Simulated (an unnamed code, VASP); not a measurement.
Nb3Te8Mo: VASP beside the unnamed code

```xyz
12
Lattice="3.6808 0.0000 0.0000 -1.8404 3.1877 0.0000 0.0000 0.0000 29.2389" Properties=species:S:1:pos:R:3 pbc="T T T"
Nb    0.0000    2.1251   21.9292
Nb    0.0000    2.1251    7.3097
Nb    1.8404    1.0626    0.0000
Te    0.0000    2.1251   27.3530
Te    0.0000    2.1251   12.7335
Te    1.8404    1.0626   20.0433
Te    1.8404    1.0626    5.4238
Te    0.0000    2.1251    1.8859
Te    0.0000    2.1251   16.5054
Te    1.8404    1.0626   23.8151
Te    1.8404    1.0626    9.1956
Mo    1.8404    1.0626   14.6195
```

Alike in both runs: task single point; functional PBE; k mesh 6 × 6 × 1; occupations gaussian, width 0.1 eV; no spin polarisation.

|  | VASP | unnamed code |
| --- | --- | --- |
| version | VASP 6.6.1 | unnamed code |
| potentials or method | VASP PAW PBE potentials, release 64 (Nb_sv, Te, Mo_sv) | scalar-relativistic, plane waves, PAW |
| plane-wave cutoff (eV) | 520 | 420 |
| valence electrons in the cell | 101 | 181 |

The unnamed code gave:

- gap on the k mesh at the Fermi level (eV): none
- pressure (GPa): -3.1
- traceless stress, the component that is largest in VASP (GPa): -1.45
- rms of the force components (eV/Å): 0.371

Task: What did VASP give for the same quantities?

Result: gap on the k mesh at the Fermi level (eV): none; pressure (GPa): -3.1; traceless stress, the component that is largest in VASP (GPa): -1.43; rms of the force components (eV/Å): 0.370.

Atom by atom the forces differ by 0.003 eV/Å (rms over components). A gap of «none» marks a metal or a gap that the smearing closes. With one functional, cell and mesh, what is left measures potentials, basis and numerics. VASP's potentials hold 101 valence electrons a cell and the unnamed code's 181, so a difference there can come from the potentials and not from the codes.

Neither program's run includes spin-orbit coupling.

Cost of the runs:

|  | VASP | unnamed code |
| --- | --- | --- |
| wall time | not given | 11 s |
| run on | 1 core | 4 threads |
| processor | Intel Xeon 6975P-C (Granite Rapids) | Intel Xeon at 2.5 GHz (Skylake/Cascade Lake) |
| launch command | `mpirun -np 1 vasp_std > vasp.out` | `dft run input.yaml --threads 4 --pin off --max-ram 8192MiB --backend cpu --events-out ev --progress --plain --runs-dir out` |

Each run was timed once on a host shared with other jobs, which can slow it. A time includes anything else that the run computed. The unnamed code was a development build.
